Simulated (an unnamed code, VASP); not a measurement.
One calculation of LaO4, two programs

```xyz
5
Lattice="2.2094 1.2756 4.8603 -2.2094 1.2756 4.8603 0.0000 -2.5512 4.8603" Properties=species:S:1:pos:R:3 pbc="T T T"
La    0.0000    0.0000    0.0000
O     0.0000   -1.2756    2.4301
O     1.1047    0.6378    2.4301
O    -1.1047    0.6378    2.4301
O     0.0000    0.0000    7.2904
```

Alike in both runs: task relaxation of cell and atoms; functional PBE; k mesh 6 × 6 × 6; occupations gaussian, width 0.1 eV; no spin polarisation.

|  | VASP | unnamed code |
| --- | --- | --- |
| version | VASP 6.6.1 | unnamed code |
| potentials or method | VASP PAW PBE potentials, release 64 (La, O) | scalar-relativistic, plane waves, PAW |
| plane-wave cutoff (eV) | 600 | 420 |
| valence electrons in the cell | 35 | 35 |

The unnamed code gave:

- gap on the k mesh at the Fermi level, each at its own relaxed structure (eV): none
- relaxed volume (Å³/atom): 14.73
- relaxed length of the cell vector where the two differ most in proportion (Å): 4.785

Q: Which values does VASP return?

A: gap on the k mesh at the Fermi level, each at its own relaxed structure (eV): none; relaxed volume (Å³/atom): 14.68; relaxed length of the cell vector where the two differ most in proportion (Å): 4.781.

A gap of «none» marks a metal or a gap that the smearing closes.

Neither program's run includes spin-orbit coupling.

Cost of the runs:

|  | VASP | unnamed code |
| --- | --- | --- |
| wall time | not given | 43 s |
| run on | 1 core | 1 thread |
| processor | Intel Xeon Platinum 8259CL (Skylake/Cascade Lake) | AMD EPYC 7R43 (Zen 3) |
| launch command | `mpirun -np 1 vasp_std > vasp.out` | `dft run input.yaml --threads 1 --pin off --max-ram 2560MiB --backend cpu --events-out ev --progress --plain --runs-dir out` |

Each run was timed once on a host shared with other jobs, which can slow it. The unnamed code's time covers its whole relaxation, of 10 steps. The unnamed code was a development build. These times show the scale of the cost.
